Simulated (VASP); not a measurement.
# Al (P6_3/mmc) in VASP: a series of runs

Al is run at these levels: PBE; tasks: relaxation of shape and atoms at fixed volume.

Program: VASP 6.6.1. These are calculated values, not measurements. Logs are shortened: lines on timing, memory, paths and dates and some standing lists are left out, and cuts for length are marked.

**1. The cell of the first run**

The structure is hexagonal, space group P6_3/mmc (No. 194). The conventional cell has a = 2.735 Å, b = 2.735 Å, c = 4.521 Å, α = 90.00°, β = 90.00°, γ = 120.00°. Within 3.6 Å of Al (site symmetry -6m2) lie 12 Al at 2.73 to 2.76 Å.

This isn't the form of Al at room conditions, which is fcc.

**2. Relaxation of shape and atoms at fixed volume, PBE (14.64 Å³/atom)**

File INCAR:

```
PREC = Accurate ; ENCUT = 600
EDIFF = 1E-7 ; ISMEAR = 0
SIGMA = 0.1 ; LREAL = False
LASPH = True ; NELM = 60
ALGO = Fast ; ISIF = 4
LWAVE = False ; LCHARG = False
GGA = PE ; IBRION = 2
NSW = 50 ; EDIFFG = -0.01
```

File KPOINTS:

```
Automatic mesh
0
Gamma
  22 22 12
```

File POSCAR:

```
Al
1.0
    1.3674278440     -2.3684545015      0.0000000000
    1.3674278440      2.3684545015      0.0000000000
    0.0000000000      0.0000000000      4.5209213776
Al
2
Direct
    0.3333333333      0.6666666667      0.7500000000
    0.6666666667      0.3333333333      0.2500000000
```

Potentials or basis: VASP PAW PBE potentials, release 64 (Al).

The run is started by

```console
cat potpaw_PBE.64/Al/POTCAR > POTCAR
mpirun -np 1 vasp_std > vasp.out
```

OUTCAR:

```text
PREC = Accurate
   ENCUT = 600
   EDIFF = 1E-7
   ISMEAR = 0
   LREAL = False
   LASPH = True
   NELM = 60
   ISIF = 4
   GGA = PE
   IBRION = 2
   NSW = 50
   EDIFFG = -0.01

 ion  position               nearest neighbor table
   1  0.333  0.667  0.750-   2 2.76   2 2.76   2 2.76   2 2.76   2 2.76   2 2.76
   2  0.667  0.333  0.250-   1 2.76   1 2.76   1 2.76   1 2.76   1 2.76   1 2.76

  LATTYP: Found a hexagonal cell.
 ALAT       =     2.7348556880
 C/A-ratio  =     1.6530749309

  Lattice vectors:

 A1 = (   1.3674278440,  -2.3684545015,   0.0000000000)
 A2 = (   1.3674278440,   2.3684545015,   0.0000000000)
 A3 = (   0.0000000000,   0.0000000000,   4.5209213776)

Analysis of symmetry for initial positions (statically):
=====================================================================
 Subroutine PRICEL returns:
 Original cell was already a primitive cell.

 Routine SETGRP: Setting up the symmetry group for a
 hexagonal supercell.

 Subroutine GETGRP returns: Found 24 space group operations
 (whereof 12 operations were pure point group operations)
 out of a pool of 24 trial point group operations.

The static configuration has the point symmetry D_3d.
 The point group associated with its full space group is D_6h.

Analysis of symmetry for dynamics (positions and initial velocities):
=====================================================================
 Subroutine PRICEL returns:
 Original cell was already a primitive cell.

 Routine SETGRP: Setting up the symmetry group for a
 hexagonal supercell.

 Subroutine GETGRP returns: Found 24 space group operations
 (whereof 12 operations were pure point group operations)
 out of a pool of 24 trial point group operations.

The dynamic configuration has the point symmetry D_3d.
 The point group associated with its full space group is D_6h.

 Subroutine INISYM returns: Found 24 space group operations
 (whereof 12 operations are pure point group operations),
 and found     1 'primitive' translations

----------------------------------------------------------------------------------------

                                     Primitive cell

  volume of cell :      29.2837

  direct lattice vectors                    reciprocal lattice vectors
     1.367427844 -2.368454502  0.000000000     0.365650006 -0.211108130  0.000000000
     1.367427844  2.368454502  0.000000000     0.365650006  0.211108130  0.000000000
     0.000000000  0.000000000  4.520921378     0.000000000  0.000000000  0.221193849

  length of vectors
     2.734855688  2.734855688  4.520921378     0.422216259  0.422216259  0.221193849

  position of ions in fractional coordinates (direct lattice)
     0.333333333  0.666666667  0.750000000
     0.666666667  0.333333333  0.250000000

  ion indices of the primitive-cell ions
   primitive index   ion index
                 1           1
                 2           2

----------------------------------------------------------------------------------------

 KPOINTS: Automatic mesh

Automatic generation of k-mesh.
 Grid dimensions read from file:
 generate k-points for:   22   22   12

 Generating k-lattice:

  Cartesian coordinates                     Fractional coordinates (reciprocal lattice)
     0.016620455 -0.009595824  0.000000000     0.045454545 -0.000000000  0.000000000
     0.016620455  0.009595824  0.000000000    -0.000000000  0.045454545  0.000000000
     0.000000000  0.000000000  0.018432821     0.000000000  0.000000000  0.083333333

  Length of vectors
     0.019191648  0.019191648  0.018432821

  Shift w.r.t. Gamma in fractional coordinates (k-lattice)
     0.000000000  0.000000000  0.000000000

 Subroutine IBZKPT returns following result:
 ===========================================

 Found    364 irreducible k-points:

 Following reciprocal coordinates:
            Coordinates               Weight
  0.000000  0.000000  0.000000      1.000000
  0.045455 -0.000000  0.000000      6.000000
  0.090909 -0.000000  0.000000      6.000000
  0.136364 -0.000000  0.000000      6.000000
  0.181818 -0.000000  0.000000      6.000000
  0.227273 -0.000000  0.000000      6.000000
[... 16 lines left out ...]
  0.090909  0.090909  0.000000      6.000000
  0.136364  0.090909  0.000000     12.000000
 [... further k-points ...]
   k-points           NKPTS =    364   k-points in BZ     NKDIM =    364   number of bands    NBANDS=      7
   number of dos      NEDOS =    301   number of ions     NIONS =      2
   total plane-waves  NPLWV =  20736
   dimension x,y,z NGX =    24 NGY =   24 NGZ =   36
   dimension x,y,z NGXF=    48 NGYF=   48 NGZF=   72
   ions per type =               2
   NGX,Y,Z   is equivalent  to a cutoff of  14.59, 14.59, 13.24 a.u.
   NGXF,Y,Z  is equivalent  to a cutoff of  29.18, 29.18, 26.48 a.u.
 SYSTEM =  unknown system
   PREC   = accura    normal or accurate (medium, high low for compatibility)
   ISTART =      0    job   : 0-new  1-cont  2-samecut
   ICHARG =      2    charge: 1-file 2-atom 10-const
   ISPIN  =      1    spin polarized calculation?
   LNONCOLLINEAR =      F non collinear calculations
   LSORBIT =      F    spin-orbit coupling
   LASPH  =      T    aspherical Exc in radial PAW
   ENCUT  =  600.0 eV  44.10 Ry    6.64 a.u.   5.46  5.46  9.03*2*pi/ulx,y,z
   NELM   =     60;   NELMIN=  2; NELMDL= -5     # of ELM steps
   EDIFF  = 0.1E-06   stopping-criterion for ELM
   LREAL  =      F    real-space projection
   EDIFFG = -.1E-01   stopping-criterion for IOM
   NSW    =     50    number of steps for IOM
   IBRION =      2    ionic relax: 0-MD 1-quasi-New 2-CG
   NFREE  =      1    steps in history (QN), initial steepest desc. (CG)
   ISIF   =      4    stress and relaxation
   ISYM   =      2    0-nonsym 1-usesym 2-fastsym
   POTIM  = 0.5000    time-step for ionic-motion
   TEBEG  =    0.0;   TEEND  =   0.0 temperature during run
   PSTRESS=    0.0 pullay stress
   NELECT =       6.0000    total number of electrons
   NUPDOWN=      -1.0000    fix difference up-down
   EMIN   =  10.00;   EMAX   =-10.00  energy-range for DOS
   EFERMI =   0.00;   METHOD = LEGACY
   ISMEAR =     0;   SIGMA  =   0.10  broadening in eV -4-tet -1-fermi 0-gaus
   EFERMI_NEDOS =   21; number of points for ismear=-14 and -15
   IALGO  =     68    algorithm
   IMIX   =      4    mixing-type and parameters
     AMIX     =   0.40;   BMIX     =  1.00
     AMIX_MAG =   1.60;   BMIX_MAG =  1.00
  volume/ion in A,a.u.               =      14.64        98.81
  Fermi-wavevector in a.u.,A,eV,Ry     =   0.965124  1.823820 12.673341  0.931464
  Thomas-Fermi vector in A             =   2.094814
   LORBIT       =      0    0 simple, 1 ext, 2 COOP (PROOUT), +10 PAW based schemes
   GGA     = PE    functional components
   LHFCALC =     F    Hartree Fock is set to
   AEXX    =    0.0000 exact exchange contribution
   IVDW    =     0    specifies the selected vdW correction
   LEPSILON=     F    determine dielectric tensor
   LRPA    =     F    only Hartree local field effects (RPA)
 conjugate gradient relaxation of ions
 non-spin polarized calculation
 RMM-DIIS sequential band-by-band and
 Gauss-broadening in eV      SIGMA  =   0.10
  energy-cutoff  :      600.00
  volume of cell :       29.28
 maximum number of plane-waves:      1004
 NGX is ok and might be reduce to    24

--------------------------------------- Ionic step        1  -------------------------------------------

 number of electron       6.0000000 magnetization

 Free energy of the ion-electron system (eV)
  ---------------------------------------------------
  ext. energy  EPLUGINS =         0.00000000
  ---------------------------------------------------
  free energy    TOTEN  =        -7.29030079 eV

  energy without entropy =       -7.28659725  energy(sigma->0) =       -7.28844902

------------------------ aborting loop because EDIFF is reached ----------------------------------------

  FORCE on cell =-STRESS in cart. coord.  units (eV):
  Direction    XX          YY          ZZ          XY          YZ          ZX
  --------------------------------------------------------------------------------------
  -------------------------------------------------------------------------------------
  Total        2.3203354      2.3203354      2.2841669     -0.0000000      0.0000000      0.0000000
  in kB      126.9506492    126.9506492    124.9717905     -0.0000000      0.0000000      0.0000000
  external PRESSURE =     126.2910296 kB  Pullay stress =       0.0000000 kB

 VOLUME and BASIS-vectors are now :
 -----------------------------------------------------------------------------
  energy-cutoff  :      600.00
  volume of cell :       29.28
      direct lattice vectors                 reciprocal lattice vectors
     1.367427844 -2.368454502  0.000000000     0.365650006 -0.211108130  0.000000000
     1.367427844  2.368454502  0.000000000     0.365650006  0.211108130  0.000000000
     0.000000000  0.000000000  4.520921378     0.000000000  0.000000000  0.221193849

 POSITION                                       TOTAL-FORCE (eV/Angst)
 -----------------------------------------------------------------------------------
      1.36743      0.78948      3.39069        -0.000000      0.000000      0.000000
      1.36743     -0.78948      1.13023         0.000000     -0.000000      0.000000
 -----------------------------------------------------------------------------------
    total drift:                               -0.000000     -0.000000     -0.000000

  FREE ENERGIE OF THE ION-ELECTRON SYSTEM (eV)
  ---------------------------------------------------
  free  energy   TOTEN  =        -7.2903007896 eV

  energy  without entropy=       -7.2865972518  energy(sigma->0) =       -7.28844902

--------------------------------------- Ionic step        2  -------------------------------------------

 number of electron       6.0000000 magnetization

 Free energy of the ion-electron system (eV)
  ---------------------------------------------------
  ext. energy  EPLUGINS =         0.00000000
  ---------------------------------------------------
  free energy    TOTEN  =        -7.29031218 eV

  energy without entropy =       -7.28655844  energy(sigma->0) =       -7.28843531

 E-fermi :   9.3123     XC(G=0): -10.6386

 val. band max:        9.2989816067   @ k =   0.3182   0.0909   0.0833
 cond. band min:       9.3238693079   @ k =   0.2273   0.1818   0.1667
 fundamental gap:      0.0248877012
 Fermi energy:         9.3122544037

 k-point     1 :       0.0000    0.0000    0.0000
  band No.  band energies     occupation
      1      -2.6842      2.00000
      2       4.1594      2.00000
      3       4.6061      2.00000
      4      21.0986      0.00000
      5      21.0986      0.00000
      6      21.1197      0.00000
      7      21.1198      0.00000

 k-point     2 :       0.0455   -0.0000    0.0000
  band No.  band energies     occupation
      1      -2.6297      2.00000
      2       4.2095      2.00000
      3       4.6587      2.00000
      4      19.6004      0.00000
      5      20.1606      0.00000
      6      21.1472      0.00000
      7      22.1363      0.00000

 k-point     3 :       0.0909   -0.0000    0.0000
  band No.  band energies     occupation
      1      -2.4666      2.00000
      2       4.3597      2.00000
      3       4.8159      2.00000
      4      17.7899      0.00000
      5      19.2997      0.00000
      6      20.4956      0.00000
      7      22.8371      0.00000
[... 191 lines left out ...]
 k-point    23 :       0.0909    0.0909    0.0000
  band No.  band energies     occupation
      1      -2.0325      2.00000
      2       4.7605      2.00000
      3       5.2309      2.00000
      4      15.9378      0.00000
      5      16.2522      0.00000
      6      21.7103      0.00000
      7      21.8409      0.00000

 k-point    24 :       0.1364    0.0909    0.0000
  band No.  band energies     occupation
      1      -1.6540      2.00000
      2       5.1113      2.00000
      3       5.5882      2.00000
      4      14.2934      0.00000
      5      15.3892      0.00000
      6      20.3845      0.00000
      7      20.5416      0.00000

 [... further k-points ...]

------------------------ aborting loop because EDIFF is reached ----------------------------------------

  FORCE on cell =-STRESS in cart. coord.  units (eV):
  Direction    XX          YY          ZZ          XY          YZ          ZX
  --------------------------------------------------------------------------------------
  -------------------------------------------------------------------------------------
  Total        2.3086960      2.3086960      2.3047525      0.0000000      0.0000000     -0.0000000
  in kB      126.3138322    126.3138322    126.0980766      0.0000000      0.0000000     -0.0000000
  external PRESSURE =     126.2419137 kB  Pullay stress =       0.0000000 kB

 VOLUME and BASIS-vectors are now :
 -----------------------------------------------------------------------------
  energy-cutoff  :      600.00
  volume of cell :       29.28
      direct lattice vectors                 reciprocal lattice vectors
     1.367825623 -2.369143474  0.000000000     0.365543671 -0.211046737  0.000000000
     1.367825623  2.369143474 -0.000000000     0.365543671  0.211046737  0.000000000
    -0.000000000  0.000000000  4.518292294    -0.000000000  0.000000000  0.221322556

 POSITION                                       TOTAL-FORCE (eV/Angst)
 -----------------------------------------------------------------------------------
      1.36783      0.78971      3.38872         0.000000     -0.000000      0.000000
      1.36783     -0.78971      1.12957        -0.000000      0.000000     -0.000000
 -----------------------------------------------------------------------------------
    total drift:                               -0.000000     -0.000000     -0.000000

  FREE ENERGIE OF THE ION-ELECTRON SYSTEM (eV)
  ---------------------------------------------------
  free  energy   TOTEN  =        -7.2903121794 eV

  energy  without entropy=       -7.2865584375  energy(sigma->0) =       -7.28843531

 reached required accuracy - stopping structural energy minimisation
```

Run time: 30 s. Hardware: 1 thread of Intel Xeon 6975P-C (Granite Rapids), shared host; peak memory 0.21 GiB.

What came out:

- Free energy: -7.2903 eV
- Energy gained by relaxing: 0.0 meV/atom
- Ionic steps: 2
- Pressure after relaxing: 12.6 GPa
- Band gap on the k mesh: zero (bands 3 and 4 overlap by 7.71 eV)

Final structure:
```
Al
1.0
     1.36783   -2.36914    0.00000
     1.36783    2.36914    0.00000
     0.00000    0.00000    4.51829
Al
2
Cartesian
  1.3678 0.7897 3.3887
  1.3678 -0.7897 1.1296
```

Levels at points of the mesh, in eV from the Fermi level:
```csv
k point,band 1,band 2,band 3,band 4,band 5,band 6,band 7
"(0.00, 0.00, 0.00)",-12.00,-5.15,-4.71,11.79,11.79,11.81,11.81
"(0.50, 0.00, 0.00)",-5.60,-5.58,0.59,1.25,1.31,1.96,6.33
"(0.00, 0.00, 0.50)",-10.20,-10.20,3.46,3.46,12.70,12.70,12.70
"(0.50, 0.00, 0.50)",-4.30,-4.30,-3.34,-3.34,7.82,7.83,7.84
```

**3. Relaxation of shape and atoms at fixed volume, PBE (15.14 Å³/atom)**

This run uses another cell than the first one, of 15.14 Å³/atom.

File INCAR:

```
  PREC = Accurate
  ENCUT = 600
  EDIFF = 1E-6
  ISMEAR = 0
  SIGMA = 0.1
  LREAL = False
  LASPH = True
  NELM = 80
  ALGO = Fast
  ISIF = 4
  LWAVE = False
  LCHARG = False
  GGA = PE
  IBRION = 2
  NSW = 50
  EDIFFG = -0.01
```

KPOINTS is that of step 2.

File POSCAR:

```
Al
1.0
    1.3823378830     -2.3942665490      0.0000000000
    1.3823378830      2.3942665490      0.0000000000
    0.0000000000      0.0000000000      4.5747612284
Al
2
Direct
    0.3333320663      0.6666679337      0.7500000000
    0.6666679337      0.3333320663      0.2500000000
```

Potentials or basis: VASP PAW PBE potentials, release 64 (Al).

The run is started by

```console
cat potpaw_PBE.64/Al/POTCAR > POTCAR
mpirun -np 1 vasp_std > vasp.out
```

Wall time 27 s (1 thread of Intel Xeon 6975P-C (Granite Rapids), shared host); peak memory 0.21 GiB.

Results (log left out):

```
Free energy               : -7.3563 eV
Energy gained by relaxing : 0.0 meV/atom
Ionic steps               : 2
Pressure after relaxing   : 8.6 GPa
Band gap on the k mesh    : zero (bands 3 and 4 overlap by 7.59 eV)
```

Final structure:
```yaml
crystal:
  lattice:
    - [1.38272, -2.39492, 0.00000]
    - [1.38272, 2.39492, 0.00000]
    - [0.00000, 0.00000, 4.57225]
  atoms:
    - { symbol: Al, position: [0.33333, 0.66667, 0.75000] }
    - { symbol: Al, position: [0.66667, 0.33333, 0.25000] }
```

Levels at points of the mesh, in eV from the Fermi level:
| k point | band 1 | band 2 | band 3 | band 4 | band 5 | band 6 |
| --- | --- | --- | --- | --- | --- | --- |
| (0.00, 0.00, 0.00) | -11.75 | -5.02 | -4.67 | 11.51 | 11.51 | 11.63 |
| (0.50, 0.00, 0.00) | -5.50 | -5.44 | 0.59 | 1.18 | 1.36 | 1.88 |
| (0.00, 0.00, 0.50) | -9.99 | -9.99 | 3.37 | 3.37 | 12.51 | 12.51 |
| (0.50, 0.00, 0.50) | -4.19 | -4.19 | -3.30 | -3.30 | 7.65 | 7.65 |

The gap in the log of VASP goes by the Fermi energy; the results here count the filled bands.